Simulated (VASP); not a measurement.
# RbV2 (Fd-3m) in VASP: relaxation of cell and atoms with PBE

Aim: the relaxation of cell and atoms of RbV2 with PBE.

Program: VASP 6.6.1. These are calculated values, not measurements. Logs are shortened: lines on timing, memory, paths and dates and some standing lists are left out, and cuts for length are marked.

**1. The cell of the first run**

The structure is cubic, space group Fd-3m (No. 227). Conventional cell: a = 8.140 Å, b = 8.140 Å, c = 8.140 Å, α = 90.00°, β = 90.00°, γ = 90.00°. Rb (site symmetry -43m) has 12 V at 3.37 Å and 4 Rb at 3.52 Å within 4.4 Å. Within 3.8 Å of V (site symmetry -3m) lie 6 V at 2.88 Å and 6 Rb at 3.37 Å.

**2. Relaxation of cell and atoms, PBE, collinear spin, ferromagnetic start**

INCAR

```
SYSTEM = RbV2
PREC = Accurate
ENCUT = 600
EDIFF = 1E-7
ISMEAR = 0
SIGMA = 0.1
LREAL = .FALSE.
LASPH = .TRUE.
NELM = 150
ALGO = Normal
ISIF = 3
LWAVE = .FALSE.
LCHARG = .FALSE.
ISPIN = 2
MAGMOM = 0.18 0.18 2.41 2.41 2.41 2.41
LORBIT = 11
LMAXMIX = 4
GGA = PE
IBRION = 2
NSW = 90
EDIFFG = -0.04
```

KPOINTS

```
Automatic mesh
0
G
  4 4 4
  0 0 0
```

POSCAR

```
RbV2
1.0
    0.0000000000      4.0700963441      4.0700963441
    4.0700963441      0.0000000000      4.0700963441
    4.0700963441      4.0700963441      0.0000000000
Rb V
2 4
Direct
    0.0000000000      0.0000000000      0.0000000000
    0.2500000000      0.2500000000      0.2500000000
    0.6250000000      0.6250000000      0.6250000000
    0.1250000000      0.6250000000      0.6250000000
    0.6250000000      0.6250000000      0.1250000000
    0.6250000000      0.1250000000      0.6250000000
```

Potentials or basis: VASP PAW PBE potentials, release 64 (Rb_sv, V_sv).

Run with:

```
> cat potpaw_PBE.64/Rb_sv/POTCAR potpaw_PBE.64/V_sv/POTCAR > POTCAR
> mpirun -np 1 vasp_std > vasp.out
```

OUTCAR:

```text
SYSTEM = RbV2
   PREC = Accurate
   ENCUT = 600
   EDIFF = 1E-7
   ISMEAR = 0
   LREAL = .FALSE.
   LASPH = .TRUE.
   NELM = 150
   ISIF = 3
   ISPIN = 2
   LORBIT = 11
   GGA = PE
   IBRION = 2
   NSW = 90
   EDIFFG = -0.04

 ion  position               nearest neighbor table
   1  0.000  0.000  0.000-   3 3.37   3 3.37   3 3.37   4 3.37   5 3.37   6 3.37   6 3.37   4 3.37
                             6 3.37   5 3.37   4 3.37   5 3.37   2 3.52   2 3.52   2 3.52   2 3.52
   2  0.250  0.250  0.250-   4 3.37   5 3.37   6 3.37   3 3.37   3 3.37   3 3.37   4 3.37   4 3.37
                             5 3.37   6 3.37   5 3.37   6 3.37   1 3.52   1 3.52   1 3.52   1 3.52
   3  0.625  0.625  0.625-   4 2.88   5 2.88   6 2.88   5 2.88   6 2.88   4 2.88   1 3.37   2 3.37
                             1 3.37   2 3.37   1 3.37   2 3.37
   4  0.125  0.625  0.625-   3 2.88   5 2.88   6 2.88   3 2.88   5 2.88   6 2.88   1 3.37   2 3.37
                             2 3.37   1 3.37   2 3.37   1 3.37
   5  0.625  0.625  0.125-   3 2.88   3 2.88   4 2.88   6 2.88   6 2.88   4 2.88   1 3.37   2 3.37
                             1 3.37   2 3.37   1 3.37   2 3.37
   6  0.625  0.125  0.625-   3 2.88   5 2.88   3 2.88   4 2.88   5 2.88   4 2.88   1 3.37   2 3.37
                             1 3.37   2 3.37   1 3.37   2 3.37

  LATTYP: Found a face centered cubic cell.
 ALAT       =     8.1401926882

  Lattice vectors:

 A1 = (   0.0000000000,   4.0700963441,   4.0700963441)
 A2 = (   4.0700963441,   0.0000000000,   4.0700963441)
 A3 = (   4.0700963441,   4.0700963441,   0.0000000000)

Analysis of symmetry for initial positions (statically):
=====================================================================
 Subroutine PRICEL returns:
 Original cell was already a primitive cell.

 Routine SETGRP: Setting up the symmetry group for a
 face centered cubic supercell.

 Subroutine GETGRP returns: Found 48 space group operations
 (whereof 24 operations were pure point group operations)
 out of a pool of 48 trial point group operations.

The static configuration has the point symmetry T_d .
 The point group associated with its full space group is O_h .

Analysis of symmetry for dynamics (positions and initial velocities):
=====================================================================
 Subroutine PRICEL returns:
 Original cell was already a primitive cell.

 Routine SETGRP: Setting up the symmetry group for a
 face centered cubic supercell.

 Subroutine GETGRP returns: Found 48 space group operations
 (whereof 24 operations were pure point group operations)
 out of a pool of 48 trial point group operations.

The dynamic configuration has the point symmetry T_d .
 The point group associated with its full space group is O_h .

Analysis of structural, dynamic, and magnetic symmetry:
=====================================================================
 Subroutine PRICEL returns:
 Original cell was already a primitive cell.

 Routine SETGRP: Setting up the symmetry group for a
 face centered cubic supercell.

 Subroutine GETGRP returns: Found 48 space group operations
 (whereof 24 operations were pure point group operations)
 out of a pool of 48 trial point group operations.

The overall configuration has the point symmetry T_d .
 The point group associated with its full space group is O_h .

 Subroutine INISYM returns: Found 48 space group operations
 (whereof 24 operations are pure point group operations),
 and found     1 'primitive' translations

----------------------------------------------------------------------------------------

                                     Primitive cell

  volume of cell :     134.8479

  direct lattice vectors                    reciprocal lattice vectors
     0.000000000  4.070096344  4.070096344    -0.122847215  0.122847215  0.122847215
     4.070096344  0.000000000  4.070096344     0.122847215 -0.122847215  0.122847215
     4.070096344  4.070096344  0.000000000     0.122847215  0.122847215 -0.122847215

  length of vectors
     5.755985450  5.755985450  5.755985450     0.212777618  0.212777618  0.212777618

  position of ions in fractional coordinates (direct lattice)
     0.000000000  0.000000000  0.000000000
     0.250000000  0.250000000  0.250000000
     0.625000000  0.625000000  0.625000000
     0.125000000  0.625000000  0.625000000
     0.625000000  0.625000000  0.125000000
     0.625000000  0.125000000  0.625000000

  ion indices of the primitive-cell ions
   primitive index   ion index
                 1           1
                 2           2
                 3           3
                 4           4
                 5           5
                 6           6

----------------------------------------------------------------------------------------

 KPOINTS: Automatic mesh

Automatic generation of k-mesh.
 Grid dimensions read from file:
 generate k-points for:    4    4    4

 Generating k-lattice:

  Cartesian coordinates                     Fractional coordinates (reciprocal lattice)
    -0.030711804  0.030711804  0.030711804     0.250000000  0.000000000  0.000000000
     0.030711804 -0.030711804  0.030711804     0.000000000  0.250000000  0.000000000
     0.030711804  0.030711804 -0.030711804     0.000000000  0.000000000  0.250000000

  Length of vectors
     0.053194404  0.053194404  0.053194404

  Shift w.r.t. Gamma in fractional coordinates (k-lattice)
     0.000000000  0.000000000  0.000000000

 Subroutine IBZKPT returns following result:
 ===========================================

 Found      8 irreducible k-points:

 Following reciprocal coordinates:
            Coordinates               Weight
  0.000000  0.000000  0.000000      1.000000
  0.250000  0.000000  0.000000      8.000000
  0.500000  0.000000  0.000000      4.000000
  0.250000  0.250000  0.000000      6.000000
  0.500000  0.250000  0.000000     24.000000
 -0.250000  0.250000  0.000000     12.000000
  0.500000  0.500000  0.000000      3.000000
 -0.250000  0.500000  0.250000      6.000000
   k-points           NKPTS =      8   k-points in BZ     NKDIM =      8   number of bands    NBANDS=     47
   number of dos      NEDOS =    301   number of ions     NIONS =      6
   total plane-waves  NPLWV = 110592
   dimension x,y,z NGX =    48 NGY =   48 NGZ =   48
   dimension x,y,z NGXF=    96 NGYF=   96 NGZF=   96
   ions per type =               2   4
   NGX,Y,Z   is equivalent  to a cutoff of  13.86, 13.86, 13.86 a.u.
   NGXF,Y,Z  is equivalent  to a cutoff of  27.73, 27.73, 27.73 a.u.
 SYSTEM =  RbV2
   PREC   = accura    normal or accurate (medium, high low for compatibility)
   ISTART =      0    job   : 0-new  1-cont  2-samecut
   ICHARG =      2    charge: 1-file 2-atom 10-const
   ISPIN  =      2    spin polarized calculation?
   LNONCOLLINEAR =      F non collinear calculations
   LSORBIT =      F    spin-orbit coupling
   LASPH  =      T    aspherical Exc in radial PAW
   ENCUT  =  600.0 eV  44.10 Ry    6.64 a.u.  11.50 11.50 11.50*2*pi/ulx,y,z
   NELM   =    150;   NELMIN=  2; NELMDL= -5     # of ELM steps
   EDIFF  = 0.1E-06   stopping-criterion for ELM
   LREAL  =      F    real-space projection
   EDIFFG = -.4E-01   stopping-criterion for IOM
   NSW    =     90    number of steps for IOM
   IBRION =      2    ionic relax: 0-MD 1-quasi-New 2-CG
   NFREE  =      1    steps in history (QN), initial steepest desc. (CG)
   ISIF   =      3    stress and relaxation
   ISYM   =      2    0-nonsym 1-usesym 2-fastsym
   POTIM  = 0.5000    time-step for ionic-motion
   TEBEG  =    0.0;   TEEND  =   0.0 temperature during run
   PSTRESS=    0.0 pullay stress
   NELECT =      70.0000    total number of electrons
   NUPDOWN=      -1.0000    fix difference up-down
   EMIN   =  10.00;   EMAX   =-10.00  energy-range for DOS
   EFERMI =   0.00;   METHOD = LEGACY
   ISMEAR =     0;   SIGMA  =   0.10  broadening in eV -4-tet -1-fermi 0-gaus
   EFERMI_NEDOS =   21; number of points for ismear=-14 and -15
   IALGO  =     38    algorithm
   IMIX   =      4    mixing-type and parameters
     AMIX     =   0.40;   BMIX     =  1.00
     AMIX_MAG =   1.60;   BMIX_MAG =  1.00
  volume/ion in A,a.u.               =      22.47       151.67
  Fermi-wavevector in a.u.,A,eV,Ry     =   1.315708  2.486327 23.552873  1.731087
  Thomas-Fermi vector in A             =   2.445872
   LORBIT       =     11    0 simple, 1 ext, 2 COOP (PROOUT), +10 PAW based schemes
   GGA     = PE    functional components
   LHFCALC =     F    Hartree Fock is set to
   AEXX    =    0.0000 exact exchange contribution
   IVDW    =     0    specifies the selected vdW correction
   LEPSILON=     F    determine dielectric tensor
   LRPA    =     F    only Hartree local field effects (RPA)
 conjugate gradient relaxation of ions
 spin polarized calculation
 Gauss-broadening in eV      SIGMA  =   0.10
  energy-cutoff  :      600.00
  volume of cell :      134.85
 maximum number of plane-waves:      4573
 NGX is ok and might be reduce to    48

--------------------------------------- Ionic step        1  -------------------------------------------

 number of electron      70.0000018 magnetization       9.5007518

 number of electron      70.0000018 magnetization      11.4082767

 Free energy of the ion-electron system (eV)
  ---------------------------------------------------
  ext. energy  EPLUGINS =         0.00000000
  ---------------------------------------------------
  free energy    TOTEN  =       -27.75367514 eV

  energy without entropy =      -27.69401910  energy(sigma->0) =      -27.72384712

 E-fermi :   5.0750     XC(G=0): -10.1619

 val. band max:        5.0749269683   @ k =   0.5000   0.2500   0.0000
 cond. band min:       5.1043017571   @ k =   0.5000   0.2500   0.0000
 fundamental gap:      0.0293747888
 Fermi energy:         5.0749682833

 spin component 1

 k-point     1 :       0.0000    0.0000    0.0000
  band No.  band energies     occupation
      1     -59.8765      1.00000
      2     -59.8272      1.00000
      3     -59.8272      1.00000
      4     -59.8272      1.00000
      5     -33.8302      1.00000
      6     -33.8302      1.00000
[... 1746 lines left out ...]
 POSITION                                       TOTAL-FORCE (eV/Angst)
 -----------------------------------------------------------------------------------
      0.00000      0.00000      0.00000        -0.000000     -0.000000     -0.000000
      2.23651      2.23651      2.23651         0.000000      0.000000      0.000000
      5.59126      5.59126      5.59126         0.000000      0.000000      0.000000
      5.59126      3.35476      3.35476        -0.000000      0.000000     -0.000000
      3.35476      3.35476      5.59126         0.000000     -0.000000     -0.000000
      3.35476      5.59126      3.35476        -0.000000      0.000000      0.000000
 -----------------------------------------------------------------------------------
    total drift:                                0.000000      0.000000      0.000000

  FREE ENERGIE OF THE ION-ELECTRON SYSTEM (eV)
  ---------------------------------------------------
  free  energy   TOTEN  =       -28.0959302055 eV

  energy  without entropy=      -28.0238416222  energy(sigma->0) =      -28.05988591

--------------------------------------- Ionic step        5  -------------------------------------------

 number of electron      70.0000005 magnetization      14.2009950

 Free energy of the ion-electron system (eV)
  ---------------------------------------------------
  ext. energy  EPLUGINS =         0.00000000
  ---------------------------------------------------
  free energy    TOTEN  =       -28.17775899 eV

  energy without entropy =      -28.11492707  energy(sigma->0) =      -28.14634303

 E-fermi :   3.6997     XC(G=0):  -9.2462

 val. band max:        3.6806463380   @ k =  -0.2500   0.2500   0.0000
 cond. band min:       3.7151882037   @ k =  -0.2500   0.2500   0.0000
 fundamental gap:      0.0345418657
 Fermi energy:         3.6997478109

 spin component 1

 k-point     1 :       0.0000    0.0000    0.0000
  band No.  band energies     occupation
      1     -61.3348      1.00000
      2     -61.3140      1.00000
      3     -61.3140      1.00000
      4     -61.3140      1.00000
      5     -35.2809      1.00000
      6     -35.2340      1.00000
[... 814 lines left out ...]
 POSITION                                       TOTAL-FORCE (eV/Angst)
 -----------------------------------------------------------------------------------
      0.00000      0.00000      0.00000         0.000000      0.000000      0.000000
      2.17578      2.17578      2.17578        -0.000000     -0.000000     -0.000000
      5.43946      5.43946      5.43946        -0.000000     -0.000000     -0.000000
      5.43946      3.26367      3.26367        -0.000000     -0.000000     -0.000000
      3.26367      3.26367      5.43946        -0.000000     -0.000000     -0.000000
      3.26367      5.43946      3.26367        -0.000000     -0.000000     -0.000000
 -----------------------------------------------------------------------------------
    total drift:                                0.000000      0.000000      0.000000

  FREE ENERGIE OF THE ION-ELECTRON SYSTEM (eV)
  ---------------------------------------------------
  free  energy   TOTEN  =       -28.1777589901 eV

  energy  without entropy=      -28.1149270712  energy(sigma->0) =      -28.14634303

 reached required accuracy - stopping structural energy minimisation

 total charge

# of ion       s       p       d       tot
------------------------------------------
    1        1.972   5.302   0.066   7.340
    2        1.972   5.302   0.066   7.340
    3        2.286   6.063   2.953  11.302
    4        2.286   6.063   2.953  11.302
    5        2.286   6.063   2.953  11.302
    6        2.286   6.063   2.953  11.302
--------------------------------------------------
tot         13.089  34.856  11.943  59.888

 magnetization (x)

# of ion       s       p       d       tot
------------------------------------------
    1        0.002   0.054   0.026   0.082
    2        0.002   0.054   0.026   0.082
    3        0.036   0.059   2.572   2.667
    4        0.036   0.059   2.572   2.667
    5        0.036   0.059   2.572   2.667
    6        0.036   0.059   2.572   2.667
--------------------------------------------------
tot          0.148   0.345  10.340  10.834
```

Run time: 30 min. Hardware: 1 thread of Intel Xeon 8259CL, shared host; peak memory 0.46 GiB.

What came out:

```
Free energy                                           : -28.1778 eV
Relaxed volume                                        : 27.47 Å³/atom
Relaxed cell                                          : a = 6.154 Å, b = 6.154 Å, c = 6.154 Å, α = 60.00°, β = 60.00°, γ = 60.00°
Space group after relaxing (to 0.1 Å)                 : Fd-3m (No. 227)
Energy gained by relaxing                             : 70.7 meV/atom
Ionic steps                                           : 5
Pressure after relaxing                               : 0.0 GPa
Net moment                                            : 14.20 μB per cell
Site moments                                          : Rb +0.08; V +2.67 μB
Valence electrons inside the program's atomic spheres : Rb 7.34; V 11.30
```

Step by step:
```
step  energy change (eV)  largest force (eV/Å)  pressure (GPa)  volume (Å³)
   1              0.0000                0.0000            6.15       134.85
   2             -0.3724                0.0000            1.20       152.39
   3             -0.4181                0.0000            0.52       160.94
   4             -0.3423                0.0000           -1.64       178.99
   5             -0.4241                0.0000           -0.02       164.80
```

Final structure:
```
Rb V
1.0
     0.00000    4.35156    4.35156
     4.35156    0.00000    4.35156
     4.35156    4.35156    0.00000
Rb V
2 4
Direct
  0.00000 0.00000 0.00000
  0.25000 0.25000 0.25000
  0.62500 0.62500 0.62500
  0.12500 0.62500 0.62500
  0.62500 0.62500 0.12500
  0.62500 0.12500 0.62500
```

Caveat: the volume moved by over 15 % at a fixed basis, so the end points are rough.
